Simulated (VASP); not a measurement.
# Te2Mo in VASP: single point with PBEsol+D4

Aim: the single point of Te2Mo with PBEsol+D4.

Everything below comes from runs of VASP 6.6.1. Logs are shortened: lines on timing, memory, paths and dates and some standing lists are left out, and cuts for length are marked.

### 1 The cell of the first run

The cell holds a sheet with vacuum, 3 atoms: a = 3.462 Å, b = 3.462 Å, c = 31.040 Å, α = 90.00°, β = 90.00°, γ = 120.00°.

### 2 Single point, PBEsol+D4

Input file INCAR:

```
PREC = Accurate
ENCUT = 400
EDIFF = 1E-6
ISMEAR = 0
SIGMA = 0.03
LREAL = F
LASPH = T
NELM = 120
ALGO = Normal
ISIF = 2
LWAVE = F
LCHARG = F
LDIPOL = T
IDIPOL = 3
DIPOL = 0.5 0.5 0.284
GGA = PS
IVDW = 13
NBANDS = 20
GGA_COMPAT = F
NELMDL = -8
```

Input file KPOINTS:

```
Automatic mesh
0
Gamma
  12 12 1
```

Input file POSCAR:

```
Te2Mo
1.0
    3.4622448432      0.0000000000      0.0000000000
   -1.7311224216      2.9983919883      0.0000000000
    0.0000000000      0.0000000000     31.0400000020
Te Mo
2 1
Direct
    0.6666666667      0.3333333333      0.2255042580
    0.6666666667      0.3333333333      0.3421503812
    0.3333333333      0.6666666667      0.2838273196
```

Potentials or basis: VASP PAW PBE potentials, release 64 (Te, Mo_sv).

Launch:

```console
cat potpaw_PBE.64/Te/POTCAR potpaw_PBE.64/Mo_sv/POTCAR > POTCAR
mpirun -np 1 vasp_std > vasp.out
```

OUTCAR:

```text
PREC = Accurate
   ENCUT = 400
   EDIFF = 1E-6
   ISMEAR = 0
   LREAL = F
   LASPH = T
   NELM = 120
   ISIF = 2
   GGA = PS
   IVDW = 13
   NELMDL = -8

 ion  position               nearest neighbor table
   1  0.667  0.333  0.226-   3 2.70   3 2.70   3 2.70   2 3.62
   2  0.667  0.333  0.342-   3 2.70   3 2.70   3 2.70   1 3.62
   3  0.333  0.667  0.284-   1 2.70   2 2.70   1 2.70   2 2.70   1 2.70   2 2.70

  LATTYP: Found a hexagonal cell.
 ALAT       =     3.4622448432
 C/A-ratio  =     8.9652816042

  Lattice vectors:

 A1 = (   3.4622448432,   0.0000000000,   0.0000000000)
 A2 = (  -1.7311224216,   2.9983919883,   0.0000000000)
 A3 = (   0.0000000000,   0.0000000000,  31.0400000020)

Analysis of symmetry for initial positions (statically):
=====================================================================
 Subroutine PRICEL returns:
 Original cell was already a primitive cell.

 Routine SETGRP: Setting up the symmetry group for a
 hexagonal supercell.

 Subroutine GETGRP returns: Found 12 space group operations
 (whereof  6 operations were pure point group operations)
 out of a pool of 24 trial point group operations.

The static configuration has the point symmetry C_3v.
 The point group associated with its full space group is D_3h.

Analysis of symmetry for dynamics (positions and initial velocities):
=====================================================================
 Subroutine PRICEL returns:
 Original cell was already a primitive cell.

 Routine SETGRP: Setting up the symmetry group for a
 hexagonal supercell.

 Subroutine GETGRP returns: Found 12 space group operations
 (whereof  6 operations were pure point group operations)
 out of a pool of 24 trial point group operations.

The dynamic configuration has the point symmetry C_3v.
 The point group associated with its full space group is D_3h.

 Subroutine INISYM returns: Found 12 space group operations
 (whereof  6 operations are pure point group operations),
 and found     1 'primitive' translations

----------------------------------------------------------------------------------------

                                     Primitive cell

  volume of cell :     322.2314

  direct lattice vectors                    reciprocal lattice vectors
     3.462244843  0.000000000  0.000000000     0.288829949  0.166756049  0.000000000
    -1.731122422  2.998391988  0.000000000     0.000000000  0.333512097  0.000000000
     0.000000000  0.000000000 31.040000002     0.000000000  0.000000000  0.032216495

  length of vectors
     3.462244843  3.462244843 31.040000002     0.333512097  0.333512097  0.032216495

  position of ions in fractional coordinates (direct lattice)
     0.666666667  0.333333333  0.225504258
     0.666666667  0.333333333  0.342150381
     0.333333333  0.666666667  0.283827320

  ion indices of the primitive-cell ions
   primitive index   ion index
                 1           1
                 2           2
                 3           3

----------------------------------------------------------------------------------------

 KPOINTS: Automatic mesh

Automatic generation of k-mesh.
 Grid dimensions read from file:
 generate k-points for:   12   12    1

 Generating k-lattice:

  Cartesian coordinates                     Fractional coordinates (reciprocal lattice)
     0.024069162  0.013896337  0.000000000     0.083333333 -0.000000000  0.000000000
     0.000000000  0.027792675  0.000000000     0.000000000  0.083333333  0.000000000
     0.000000000  0.000000000  0.032216495     0.000000000  0.000000000  1.000000000

  Length of vectors
     0.027792675  0.027792675  0.032216495

  Shift w.r.t. Gamma in fractional coordinates (k-lattice)
     0.000000000  0.000000000  0.000000000

 Subroutine IBZKPT returns following result:
 ===========================================

 Found     19 irreducible k-points:

 Following reciprocal coordinates:
            Coordinates               Weight
  0.000000  0.000000  0.000000      1.000000
  0.083333 -0.000000  0.000000      6.000000
  0.166667  0.000000  0.000000      6.000000
  0.250000 -0.000000  0.000000      6.000000
  0.333333  0.000000  0.000000      6.000000
  0.416667 -0.000000  0.000000      6.000000
[... 11 lines left out ...]
  0.333333  0.250000  0.000000     12.000000
  0.333333  0.333333  0.000000      2.000000
   k-points           NKPTS =     19   k-points in BZ     NKDIM =     19   number of bands    NBANDS=     20
   number of dos      NEDOS =    301   number of ions     NIONS =      3
   total plane-waves  NPLWV = 120960
   dimension x,y,z NGX =    24 NGY =   24 NGZ =  210
   dimension x,y,z NGXF=    48 NGYF=   48 NGZF=  420
   ions per type =               2   1
   NGX,Y,Z   is equivalent  to a cutoff of  11.52, 11.52, 11.25 a.u.
   NGXF,Y,Z  is equivalent  to a cutoff of  23.05, 23.05, 22.49 a.u.
 SYSTEM =  unknown system
   PREC   = accura    normal or accurate (medium, high low for compatibility)
   ISTART =      0    job   : 0-new  1-cont  2-samecut
   ICHARG =      2    charge: 1-file 2-atom 10-const
   ISPIN  =      1    spin polarized calculation?
   LNONCOLLINEAR =      F non collinear calculations
   LSORBIT =      F    spin-orbit coupling
   LASPH  =      T    aspherical Exc in radial PAW
   ENCUT  =  400.0 eV  29.40 Ry    5.42 a.u.   5.65  5.65 50.62*2*pi/ulx,y,z
   NELM   =    120;   NELMIN=  2; NELMDL= -8     # of ELM steps
   EDIFF  = 0.1E-05   stopping-criterion for ELM
   LREAL  =      F    real-space projection
   EDIFFG = 0.1E-04   stopping-criterion for IOM
   NSW    =      0    number of steps for IOM
   IBRION =     -1    ionic relax: 0-MD 1-quasi-New 2-CG
   NFREE  =      0    steps in history (QN), initial steepest desc. (CG)
   ISIF   =      2    stress and relaxation
   ISYM   =      2    0-nonsym 1-usesym 2-fastsym
   POTIM  = 0.5000    time-step for ionic-motion
   TEBEG  =    0.0;   TEEND  =   0.0 temperature during run
   PSTRESS=    0.0 pullay stress
   NELECT =      26.0000    total number of electrons
   NUPDOWN=      -1.0000    fix difference up-down
   EMIN   =  10.00;   EMAX   =-10.00  energy-range for DOS
   EFERMI =   0.00;   METHOD = LEGACY
   ISMEAR =     0;   SIGMA  =   0.03  broadening in eV -4-tet -1-fermi 0-gaus
   EFERMI_NEDOS =   21; number of points for ismear=-14 and -15
   IALGO  =     38    algorithm
   IMIX   =      4    mixing-type and parameters
     AMIX     =   0.40;   BMIX     =  1.00
     AMIX_MAG =   1.60;   BMIX_MAG =  1.00
  volume/ion in A,a.u.               =     107.41       724.84
  Fermi-wavevector in a.u.,A,eV,Ry     =   0.707419  1.336828  6.808920  0.500441
  Thomas-Fermi vector in A             =   1.793462
   LORBIT       =      0    0 simple, 1 ext, 2 COOP (PROOUT), +10 PAW based schemes
   GGA     = PS    functional components
   LHFCALC =     F    Hartree Fock is set to
   AEXX    =    0.0000 exact exchange contribution
   IVDW    =    13    specifies the selected vdW correction
   LEPSILON=     F    determine dielectric tensor
   LRPA    =     F    only Hartree local field effects (RPA)
 non-spin polarized calculation
 Gauss-broadening in eV      SIGMA  =   0.03
  energy-cutoff  :      400.00
  volume of cell :      322.23
 maximum number of plane-waves:      5891
 NGX is ok and might be reduce to    24

 dipolmoment           0.000000      0.000000     -0.000005 electrons x Angstroem

 number of electron      26.0000002 magnetization

 dipolmoment           0.000000      0.000000      0.000003 electrons x Angstroem

 Free energy of the ion-electron system (eV)
  ---------------------------------------------------
  ext. energy  EPLUGINS =         0.00000000
  ---------------------------------------------------
  free energy    TOTEN  =       -19.60751257 eV

  energy without entropy =      -19.60751257  energy(sigma->0) =      -19.60751257

 E-fermi :  -1.6205     XC(G=0):  -2.7953

 val. band max:       -1.9441043376   @ k =   0.3333   0.3333   0.0000
 cond. band min:      -0.6704372387   @ k =   0.3333   0.3333   0.0000
 fundamental gap:      1.2736670989
 Fermi energy:        -1.6205339005

 k-point     1 :       0.0000    0.0000    0.0000
  band No.  band energies     occupation
      1     -62.4459      2.00000
      2     -36.6832      2.00000
      3     -36.5021      2.00000
      4     -36.5021      2.00000
      5     -14.8252      2.00000
      6     -13.8603      2.00000
[... 12 lines left out ...]
     19       2.5971      0.00000
     20       2.9957      0.00000

 k-point     2 :       0.0833   -0.0000    0.0000
  band No.  band energies     occupation
      1     -62.4451      2.00000
      2     -36.6808      2.00000
      3     -36.5128      2.00000
      4     -36.5046      2.00000
      5     -14.7207      2.00000
      6     -13.7871      2.00000
[... 12 lines left out ...]
     19       2.7194      0.00000
     20       3.1162      0.00000

 k-point     3 :       0.1667    0.0000    0.0000
  band No.  band energies     occupation
      1     -62.4428      2.00000
      2     -36.6743      2.00000
      3     -36.5418      2.00000
      4     -36.5113      2.00000
      5     -14.4163      2.00000
      6     -13.5739      2.00000
[... 12 lines left out ...]
     19       3.0742      0.00000
     20       3.4610      0.00000

 k-point     4 :       0.2500   -0.0000    0.0000
  band No.  band energies     occupation
      1     -62.4397      2.00000
      2     -36.6655      2.00000
      3     -36.5810      2.00000
      4     -36.5205      2.00000
      5     -13.9422      2.00000
      6     -13.2442      2.00000
[... 314 lines left out ...]
 k-point    18 :       0.3333    0.2500    0.0000
  band No.  band energies     occupation
      1     -62.4323      2.00000
      2     -36.6446      2.00000
      3     -36.6319      2.00000
      4     -36.5834      2.00000
      5     -12.3537      2.00000
      6     -12.1644      2.00000
[... 12 lines left out ...]
     19       4.1024      0.00000
     20       5.2134      0.00000

 k-point    19 :       0.3333    0.3333    0.0000
  band No.  band energies     occupation
      1     -62.4319      2.00000
      2     -36.6434      2.00000
      3     -36.6207      2.00000
      4     -36.6010      2.00000
      5     -12.2399      2.00000
      6     -12.0842      2.00000
[... 12 lines left out ...]
     19       3.2777      0.00000
     20       5.4048      0.00000

------------------------ aborting loop because EDIFF is reached ----------------------------------------

 vacuum level on the upper side and lower side of the slab       (xc-potential included)        -0.007        -0.008

  DFT-D4 for vdW energy calculation

  Edisp (eV):   -0.68721

  FORCE on cell =-STRESS in cart. coord.  units (eV):
  Direction    XX          YY          ZZ          XY          YZ          ZX
  --------------------------------------------------------------------------------------
  -------------------------------------------------------------------------------------
  Total      -0.03610    -0.03610     0.01394     0.00000     0.00000     0.00000
  in kB      -0.17949    -0.17949     0.06929     0.00000     0.00000     0.00000
  external pressure =       -0.10 kB  Pullay stress =        0.00 kB

 VOLUME and BASIS-vectors are now :
 -----------------------------------------------------------------------------
  energy-cutoff  :      400.00
  volume of cell :      322.23
      direct lattice vectors                 reciprocal lattice vectors
     3.462244843  0.000000000  0.000000000     0.288829949  0.166756049  0.000000000
    -1.731122422  2.998391988  0.000000000     0.000000000  0.333512097  0.000000000
     0.000000000  0.000000000 31.040000002     0.000000000  0.000000000  0.032216495

 POSITION                                       TOTAL-FORCE (eV/Angst)
 -----------------------------------------------------------------------------------
      1.73112      0.99946      6.99965         0.000000     -0.000000     -0.029198
      1.73112      0.99946     10.62035        -0.000000     -0.000000      0.029198
     -0.00000      1.99893      8.81000        -0.000000      0.000000      0.000000
 -----------------------------------------------------------------------------------
    total drift:                                0.000001     -0.000000     -0.000015

  FREE ENERGIE OF THE ION-ELECTRON SYSTEM (eV)
  ---------------------------------------------------
  free  energy   TOTEN  =       -20.2947204345 eV

  energy  without entropy=      -20.2947204345  energy(sigma->0) =      -20.29472043

 vacuum level on the upper side and lower side of the slab         2.963         2.963
```

Wall time 3.8 min (1 thread of Intel Xeon (Emerald Rapids), shared host); peak memory 0.37 GiB.

What came out:

| Property | Result |
| --- | --- |
| Free energy | -20.2947 eV |
| Largest force | 0.029 eV/Å |
| Band gap on the k mesh | 1.27 eV |
| Dispersion energy per atom | -0.229 eV |

Forces in eV/Å, atoms in the order of the input:
```
Te   0.000  0.000 -0.029
Te   0.000  0.000  0.029
Mo   0.000  0.000  0.000
```

Caveat: the PAW data sets were made with another functional, which shifts forces and pressure a little; spin-orbit coupling is left out, which moves the levels of the heavy elements.
